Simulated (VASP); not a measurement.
# AlRu (Pm-3m) in VASP: further runs

AlRu is run at these levels: PBE; tasks: single point, relaxation of cell and atoms.

Everything below comes from runs of VASP 6.6.1. Logs are shortened: lines on timing, memory, paths and dates and some standing lists are left out, and cuts for length are marked.

## 1. The cell of the first run

Symmetry: Pm-3m, No. 221, cubic system. The conventional cell has a = 3.004 Å, b = 3.004 Å, c = 3.004 Å, α = 90.00°, β = 90.00°, γ = 90.00°. Within 3.4 Å of Al (site symmetry m-3m) lie 8 Ru at 2.60 Å and 6 Al at 3.00 Å. Ru (site symmetry m-3m) has 8 Al at 2.60 Å and 6 Ru at 3.00 Å within 3.4 Å.

## 2. Single point, PBE

The input, INCAR:

```
  PREC = Accurate
  ENCUT = 500
  EDIFF = 1E-6
  ISMEAR = 0
  SIGMA = 0.1
  LREAL = F
  LASPH = T
  NELM = 120
  ALGO = Normal
  ISIF = 2
  LWAVE = F
  LCHARG = F
  GGA = PE
  NBANDS = 16
  GGA_COMPAT = F
```

The input, KPOINTS:

```
Automatic mesh
0
Gamma
  14 14 14
```

The input, POSCAR:

```
AlRu
1.0
    3.0038106349      0.0000000000      0.0000000000
    0.0000000000      3.0038106349      0.0000000000
    0.0000000000      0.0000000000      3.0038106349
Al Ru
1 1
Direct
    0.0000000000      0.0000000000      0.0000000000
    0.5000000000      0.5000000000      0.5000000000
```

Potentials or basis: VASP PAW PBE potentials, release 64 (Al, Ru_pv).

Started as:

```bash
$ cat potpaw_PBE.64/Al/POTCAR potpaw_PBE.64/Ru_pv/POTCAR > POTCAR
$ mpirun -np 1 vasp_std > vasp.out
```

OUTCAR:

```text
PREC = Accurate
   ENCUT = 500
   EDIFF = 1E-6
   ISMEAR = 0
   LREAL = F
   LASPH = T
   NELM = 120
   ISIF = 2
   GGA = PE

 ion  position               nearest neighbor table
   1  0.000  0.000  0.000-   2 2.60   2 2.60   2 2.60   2 2.60   2 2.60   2 2.60   2 2.60   2 2.60

   2  0.500  0.500  0.500-   1 2.60   1 2.60   1 2.60   1 2.60   1 2.60   1 2.60   1 2.60   1 2.60

  LATTYP: Found a simple cubic cell.
 ALAT       =     3.0038106349

  Lattice vectors:

 A1 = (   3.0038106349,   0.0000000000,   0.0000000000)
 A2 = (   0.0000000000,   3.0038106349,   0.0000000000)
 A3 = (   0.0000000000,   0.0000000000,   3.0038106349)

Analysis of symmetry for initial positions (statically):
=====================================================================
 Subroutine PRICEL returns:
 Original cell was already a primitive cell.

 Routine SETGRP: Setting up the symmetry group for a
 simple cubic supercell.

 Subroutine GETGRP returns: Found 48 space group operations
 (whereof 48 operations were pure point group operations)
 out of a pool of 48 trial point group operations.

The static configuration has the point symmetry O_h .

Analysis of symmetry for dynamics (positions and initial velocities):
=====================================================================
 Subroutine PRICEL returns:
 Original cell was already a primitive cell.

 Routine SETGRP: Setting up the symmetry group for a
 simple cubic supercell.

 Subroutine GETGRP returns: Found 48 space group operations
 (whereof 48 operations were pure point group operations)
 out of a pool of 48 trial point group operations.

The dynamic configuration has the point symmetry O_h .

 Subroutine INISYM returns: Found 48 space group operations
 (whereof 48 operations are pure point group operations),
 and found     1 'primitive' translations

----------------------------------------------------------------------------------------

                                     Primitive cell

  volume of cell :      27.1030

  direct lattice vectors                    reciprocal lattice vectors
     3.003810635  0.000000000  0.000000000     0.332910467  0.000000000  0.000000000
     0.000000000  3.003810635  0.000000000     0.000000000  0.332910467  0.000000000
     0.000000000  0.000000000  3.003810635     0.000000000  0.000000000  0.332910467

  length of vectors
     3.003810635  3.003810635  3.003810635     0.332910467  0.332910467  0.332910467

  position of ions in fractional coordinates (direct lattice)
     0.000000000  0.000000000  0.000000000
     0.500000000  0.500000000  0.500000000

  ion indices of the primitive-cell ions
   primitive index   ion index
                 1           1
                 2           2

----------------------------------------------------------------------------------------

 KPOINTS: Automatic mesh

Automatic generation of k-mesh.
 Grid dimensions read from file:
 generate k-points for:   14   14   14

 Generating k-lattice:

  Cartesian coordinates                     Fractional coordinates (reciprocal lattice)
     0.023779319  0.000000000  0.000000000     0.071428571  0.000000000  0.000000000
     0.000000000  0.023779319  0.000000000     0.000000000  0.071428571  0.000000000
     0.000000000  0.000000000  0.023779319     0.000000000  0.000000000  0.071428571

  Length of vectors
     0.023779319  0.023779319  0.023779319

  Shift w.r.t. Gamma in fractional coordinates (k-lattice)
     0.000000000  0.000000000  0.000000000

 Subroutine IBZKPT returns following result:
 ===========================================

 Found    120 irreducible k-points:

 Following reciprocal coordinates:
            Coordinates               Weight
  0.000000  0.000000  0.000000      1.000000
  0.071429  0.000000  0.000000      6.000000
  0.142857  0.000000  0.000000      6.000000
  0.214286  0.000000  0.000000      6.000000
  0.285714  0.000000  0.000000      6.000000
  0.357143  0.000000  0.000000      6.000000
[... 16 lines left out ...]
  0.285714  0.214286  0.000000     24.000000
  0.357143  0.214286  0.000000     24.000000
 [... further k-points ...]
   k-points           NKPTS =    120   k-points in BZ     NKDIM =    120   number of bands    NBANDS=     16
   number of dos      NEDOS =    301   number of ions     NIONS =      2
   total plane-waves  NPLWV =  13824
   dimension x,y,z NGX =    24 NGY =   24 NGZ =   24
   dimension x,y,z NGXF=    48 NGYF=   48 NGZF=   48
   ions per type =               1   1
   NGX,Y,Z   is equivalent  to a cutoff of  13.28, 13.28, 13.28 a.u.
   NGXF,Y,Z  is equivalent  to a cutoff of  26.57, 26.57, 26.57 a.u.
 SYSTEM =  unknown system
   PREC   = accura    normal or accurate (medium, high low for compatibility)
   ISTART =      0    job   : 0-new  1-cont  2-samecut
   ICHARG =      2    charge: 1-file 2-atom 10-const
   ISPIN  =      1    spin polarized calculation?
   LNONCOLLINEAR =      F non collinear calculations
   LSORBIT =      F    spin-orbit coupling
   LASPH  =      T    aspherical Exc in radial PAW
   ENCUT  =  500.0 eV  36.75 Ry    6.06 a.u.   5.48  5.48  5.48*2*pi/ulx,y,z
   NELM   =    120;   NELMIN=  2; NELMDL= -5     # of ELM steps
   EDIFF  = 0.1E-05   stopping-criterion for ELM
   LREAL  =      F    real-space projection
[... 7 lines left out ...]
   TEBEG  =    0.0;   TEEND  =   0.0 temperature during run
   PSTRESS=    0.0 pullay stress
   NELECT =      17.0000    total number of electrons
   NUPDOWN=      -1.0000    fix difference up-down
   EMIN   =  10.00;   EMAX   =-10.00  energy-range for DOS
   EFERMI =   0.00;   METHOD = LEGACY
   ISMEAR =     0;   SIGMA  =   0.10  broadening in eV -4-tet -1-fermi 0-gaus
   EFERMI_NEDOS =   21; number of points for ismear=-14 and -15
   IALGO  =     38    algorithm
   IMIX   =      4    mixing-type and parameters
     AMIX     =   0.40;   BMIX     =  1.00
     AMIX_MAG =   1.60;   BMIX_MAG =  1.00
  volume/ion in A,a.u.               =      13.55        91.45
  Fermi-wavevector in a.u.,A,eV,Ry     =   1.401367  2.648200 26.719526  1.963830
  Thomas-Fermi vector in A             =   2.524235
   LORBIT       =      0    0 simple, 1 ext, 2 COOP (PROOUT), +10 PAW based schemes
   GGA     = PE    functional components
   LHFCALC =     F    Hartree Fock is set to
   AEXX    =    0.0000 exact exchange contribution
   IVDW    =     0    specifies the selected vdW correction
   LEPSILON=     F    determine dielectric tensor
   LRPA    =     F    only Hartree local field effects (RPA)
 non-spin polarized calculation
 Gauss-broadening in eV      SIGMA  =   0.10
  energy-cutoff  :      500.00
  volume of cell :       27.10
 maximum number of plane-waves:       715
 NGX is ok and might be reduce to    24

 number of electron      16.9999996 magnetization

 Free energy of the ion-electron system (eV)
  ---------------------------------------------------
  ext. energy  EPLUGINS =         0.00000000
  ---------------------------------------------------
  free energy    TOTEN  =       -14.25808626 eV

  energy without entropy =      -14.24825136  energy(sigma->0) =      -14.25316881

 E-fermi :  10.5431     XC(G=0): -12.5036

 val. band max:       10.5279969967   @ k =   0.5000   0.2857   0.1429
 cond. band min:      10.5438278292   @ k =   0.1429   0.0714   0.0714
 fundamental gap:      0.0158308325
 Fermi energy:        10.5430785926

 k-point     1 :       0.0000    0.0000    0.0000
  band No.  band energies     occupation
      1     -31.2166      2.00000
      2     -31.2166      2.00000
      3     -31.2166      2.00000
      4       0.9418      2.00000
      5       7.0473      2.00000
      6       7.0473      2.00000
[... 8 lines left out ...]
     15      22.6726      0.00000
     16      25.4219      0.00000

 k-point     2 :       0.0714    0.0000    0.0000
  band No.  band energies     occupation
      1     -31.2266      2.00000
      2     -31.2157      2.00000
      3     -31.2157      2.00000
      4       1.0389      2.00000
      5       7.0803      2.00000
      6       7.0813      2.00000
[... 8 lines left out ...]
     15      22.6727      0.00000
     16      25.7310      0.00000

 k-point     3 :       0.1429    0.0000    0.0000
  band No.  band energies     occupation
      1     -31.2545      2.00000
      2     -31.2134      2.00000
      3     -31.2134      2.00000
      4       1.3258      2.00000
      5       7.1515      2.00000
      6       7.1788      2.00000
[... 8 lines left out ...]
     15      22.6753      0.00000
     16      26.7108      0.00000

 k-point     4 :       0.2143    0.0000    0.0000
  band No.  band energies     occupation
      1     -31.2947      2.00000
      2     -31.2099      2.00000
      3     -31.2099      2.00000
      4       1.7899      2.00000
      5       7.1728      2.00000
      6       7.3261      2.00000
[... 8 lines left out ...]
     15      23.0427      0.00000
     16      27.5555      0.00000

 k-point     5 :       0.2857    0.0000    0.0000
  band No.  band energies     occupation
      1     -31.3391      2.00000
      2     -31.2062      2.00000
      3     -31.2062      2.00000
      4       2.4115      2.00000
      5       7.0054      2.00000
      6       7.4997      2.00000
[... 8 lines left out ...]
     15      23.3869      0.00000
     16      26.2333      0.00000

 k-point     6 :       0.3571    0.0000    0.0000
  band No.  band energies     occupation
      1     -31.3789      2.00000
      2     -31.2028      2.00000
      3     -31.2028      2.00000
      4       3.1639      2.00000
      5       6.5414      2.00000
      6       7.6667      2.00000
[... 8 lines left out ...]
     15      23.6026      0.00000
     16      24.9499      0.00000

 k-point     7 :       0.4286    0.0000    0.0000
  band No.  band energies     occupation
      1     -31.4062      2.00000
      2     -31.2004      2.00000
      3     -31.2004      2.00000
      4       4.0098      2.00000
      5       5.8141      2.00000
      6       7.7890      2.00000
[... 8 lines left out ...]
     15      23.7098      0.00000
     16      23.7863      0.00000

 k-point     8 :       0.5000    0.0000    0.0000
  band No.  band energies     occupation
      1     -31.4160      2.00000
      2     -31.1995      2.00000
      3     -31.1995      2.00000
      4       4.7694      2.00000
      5       5.0810      2.00000
      6       7.8342      2.00000
[... 8 lines left out ...]
     15      23.1255      0.00000
     16      23.1255      0.00000

 k-point     9 :       0.0714    0.0714    0.0000
  band No.  band energies     occupation
      1     -31.2262      2.00000
      2     -31.2253      2.00000
      3     -31.2149      2.00000
      4       1.1352      2.00000
      5       7.1131      2.00000
      6       7.1172      2.00000
[... 8 lines left out ...]
     15      22.6729      0.00000
     16      26.0111      0.00000
[... 172 lines left out ...]
 k-point    19 :       0.3571    0.1429    0.0000
  band No.  band energies     occupation
      1     -31.3744      2.00000
      2     -31.2394      2.00000
      3     -31.1995      2.00000
      4       3.4533      2.00000
      5       6.6205      2.00000
      6       7.8338      2.00000
[... 8 lines left out ...]
     15      23.5297      0.00000
     16      24.8165      0.00000

 k-point    20 :       0.4286    0.1429    0.0000
  band No.  band energies     occupation
      1     -31.4016      2.00000
      2     -31.2369      2.00000
      3     -31.1971      2.00000
      4       4.2508      2.00000
      5       5.9144      2.00000
      6       7.9821      2.00000
[... 8 lines left out ...]
     15      22.6741      0.00000
     16      23.6708      0.00000

 k-point    21 :       0.5000    0.1429    0.0000
  band No.  band energies     occupation
      1     -31.4113      2.00000
      2     -31.2359      2.00000
      3     -31.1963      2.00000
      4       5.0054      2.00000
      5       5.1828      2.00000
      6       8.0430      2.00000
[... 8 lines left out ...]
     15      22.6739      0.00000
     16      22.7051      0.00000

 k-point    22 :       0.2143    0.2143    0.0000
  band No.  band energies     occupation
      1     -31.2891      2.00000
      2     -31.2847      2.00000
      3     -31.2033      2.00000
      4       2.5660      2.00000
      5       7.3082      2.00000
      6       7.6581      2.00000
[... 8 lines left out ...]
     15      25.0704      0.00000
     16      25.1585      0.00000

 k-point    23 :       0.2857    0.2143    0.0000
  band No.  band energies     occupation
      1     -31.3307      2.00000
      2     -31.2823      2.00000
      3     -31.1995      2.00000
      4       3.1193      2.00000
      5       7.1152      2.00000
      6       7.8536      2.00000
[... 8 lines left out ...]
     15      24.0588      0.00000
     16      25.7485      0.00000

 k-point    24 :       0.3571    0.2143    0.0000
  band No.  band energies     occupation
      1     -31.3697      2.00000
      2     -31.2783      2.00000
      3     -31.1961      2.00000
      4       3.7675      2.00000
      5       6.6712      2.00000
      6       8.0449      2.00000
[... 8 lines left out ...]
     15      22.9698      0.00000
     16      24.7994      0.00000

 [... further k-points ...]

------------------------ aborting loop because EDIFF is reached ----------------------------------------

  FORCE on cell =-STRESS in cart. coord.  units (eV):
  Direction    XX          YY          ZZ          XY          YZ          ZX
  --------------------------------------------------------------------------------------
  -------------------------------------------------------------------------------------
  Total        0.0039799      0.0039799      0.0039799      0.0000000      0.0000000     -0.0000000
  in kB        0.2352719      0.2352719      0.2352719      0.0000000      0.0000000     -0.0000000
  external PRESSURE =       0.2352719 kB  Pullay stress =       0.0000000 kB

 VOLUME and BASIS-vectors are now :
 -----------------------------------------------------------------------------
  energy-cutoff  :      500.00
  volume of cell :       27.10
      direct lattice vectors                 reciprocal lattice vectors
     3.003810635  0.000000000  0.000000000     0.332910467  0.000000000  0.000000000
     0.000000000  3.003810635  0.000000000     0.000000000  0.332910467  0.000000000
     0.000000000  0.000000000  3.003810635     0.000000000  0.000000000  0.332910467

 POSITION                                       TOTAL-FORCE (eV/Angst)
 -----------------------------------------------------------------------------------
      0.00000      0.00000      0.00000         0.000000      0.000000      0.000000
      1.50191      1.50191      1.50191         0.000000      0.000000      0.000000
 -----------------------------------------------------------------------------------
    total drift:                                0.000000     -0.000000     -0.000000

  FREE ENERGIE OF THE ION-ELECTRON SYSTEM (eV)
  ---------------------------------------------------
  free  energy   TOTEN  =       -14.2580862645 eV

  energy  without entropy=      -14.2482513578  energy(sigma->0) =      -14.25316881
```

It used 28 s of CPU time on 1 thread of Intel(R) Xeon(R) Processor (Emerald Rapids), on a shared host.

Results:

| Property | Result |
| --- | --- |
| Free energy | -14.2581 eV |
| Pressure | 0.0 GPa |
| Band gap on the k mesh | zero (an odd number of electrons rules out a gap without spin polarisation) |

Levels at points of the mesh, in eV from the Fermi level:
| k point | band 5 | band 6 | band 7 | band 8 | band 9 | band 10 | band 11 | band 12 | band 13 | band 14 |
| --- | --- | --- | --- | --- | --- | --- | --- | --- | --- | --- |
| (0.00, 0.00, 0.00) | -3.50 | -3.50 | 0.18 | 0.18 | 0.18 | 6.02 | 6.02 | 6.02 | 10.91 | 10.91 |
| (0.50, 0.00, 0.00) | -5.46 | -2.71 | -1.57 | -1.57 | 0.42 | 2.25 | 7.46 | 10.97 | 10.97 | 12.13 |
| (0.50, 0.50, 0.00) | -3.01 | -1.36 | -1.36 | -1.14 | -1.14 | 1.51 | 5.24 | 6.11 | 10.50 | 12.13 |
| (0.50, 0.50, 0.50) | -4.56 | -4.56 | 1.60 | 1.60 | 2.50 | 4.11 | 4.11 | 4.11 | 8.42 | 8.42 |

## 3. Relaxation of cell and atoms, PBE

This run uses another cell than the first one, of 13.27 Å³/atom.

The input, INCAR:

```
SYSTEM = AlRu
PREC     = Accurate       ! precision mode
ENCUT    = 500            ! plane-wave cutoff, eV
EDIFF    = 1E-7           ! SCF threshold, eV
ISMEAR   = 0              ! smearing method
SIGMA    = 0.1            ! smearing width, eV
LREAL    = .False.        ! projectors in reciprocal space
LASPH    = .True.         ! aspherical terms in the spheres
NELM     = 120            ! most SCF steps
ALGO     = Normal         ! electronic algorithm
ISIF     = 3              ! what is computed and relaxed
LWAVE    = .False.        ! write WAVECAR
LCHARG   = .False.        ! write CHGCAR
GGA      = PE             ! functional
IBRION   = 2              ! ionic algorithm
NSW      = 100            ! ionic steps
EDIFFG   = -0.002         ! ionic threshold
GGA_COMPAT= .False.      
NELMIN   = 4
```

The input, KPOINTS:

```
regular mesh
0
Gamma
  14 14 14
  0 0 0
```

The input, POSCAR:

```
AlRu
1.0
    2.9824954400      0.0000000000      0.0000000000
    0.0000000000      2.9824954400      0.0000000000
    0.0000000000      0.0000000000      2.9824954400
Al Ru
1 1
Direct
    0.0000000000      0.0000000000      0.0000000000
    0.5000000000      0.5000000000      0.5000000000
```

Potentials or basis: VASP PAW PBE potentials, release 64 (Al, Ru_pv).

Started as:

```bash
$ cat potpaw_PBE.64/Al/POTCAR potpaw_PBE.64/Ru_pv/POTCAR > POTCAR
$ mpirun -np 1 vasp_std > vasp.out
```

Wall time 3.4 min (1 thread of Intel Xeon (Emerald Rapids), shared host); peak memory 0.17 GiB.

The run converged. Its results:

```yaml
Free_energy: -14.2579 eV
Relaxed_volume: 13.55 Å³/atom
Relaxed_cell: a = 3.004 Å, b = 3.004 Å, c = 3.004 Å, α = 90.00°, β = 90.00°, γ = 90.00°
Space_group_after_relaxing_to_0.1_Å: Pm-3m (No. 221)
Energy_gained_by_relaxing: 4.0 meV/atom
Ionic_steps: 15
Pressure_after_relaxing: 0.0 GPa
Band_gap_on_the_k_mesh: zero (an odd number of electrons rules out a gap without spin polarisation)
```

Step by step:
```tsv
step	energy change (eV)	largest force (eV/Å)	pressure (GPa)	volume (Å³)
1	0.0000	0.0000	4.59	26.53
2	0.0103	0.0000	-6.25	28.02
3	-0.0081	0.0000	-0.03	27.11
4	-0.0081	0.0000	0.07	27.10
5	-0.0081	0.0000	0.06	27.10
6	-0.0081	0.0000	0.05	27.10
7	-0.0081	0.0000	0.05	27.10
8	-0.0081	0.0000	0.05	27.10
9	-0.0081	0.0000	0.05	27.10
10	-0.0081	0.0000	0.05	27.10
11	-0.0081	0.0000	0.05	27.10
12	-0.0081	0.0000	0.05	27.10
13	-0.0081	0.0000	0.04	27.10
14	-0.0081	0.0000	0.03	27.10
15	-0.0081	0.0000	0.00	27.11
```

Final structure:
```xyz
2
Lattice="3.0039 0.0000 0.0000 0.0000 3.0039 0.0000 0.0000 0.0000 3.0039" Properties=species:S:1:pos:R:3 pbc="T T T"
Al    3.0039    3.0039    0.0000
Ru    1.5020    1.5020    1.5020
```

Levels at points of the mesh, in eV from the Fermi level:
```tsv
k point	band 7	band 8	band 9	band 10	band 11	band 12
(0.00, 0.00, 0.00)	0.18	0.18	0.18	6.02	6.02	6.02
(0.50, 0.00, 0.00)	-1.57	-1.57	0.42	2.25	7.46	10.97
(0.50, 0.50, 0.00)	-1.36	-1.14	-1.14	1.51	5.24	6.11
(0.50, 0.50, 0.50)	1.60	1.60	2.50	4.11	4.11	4.11
```
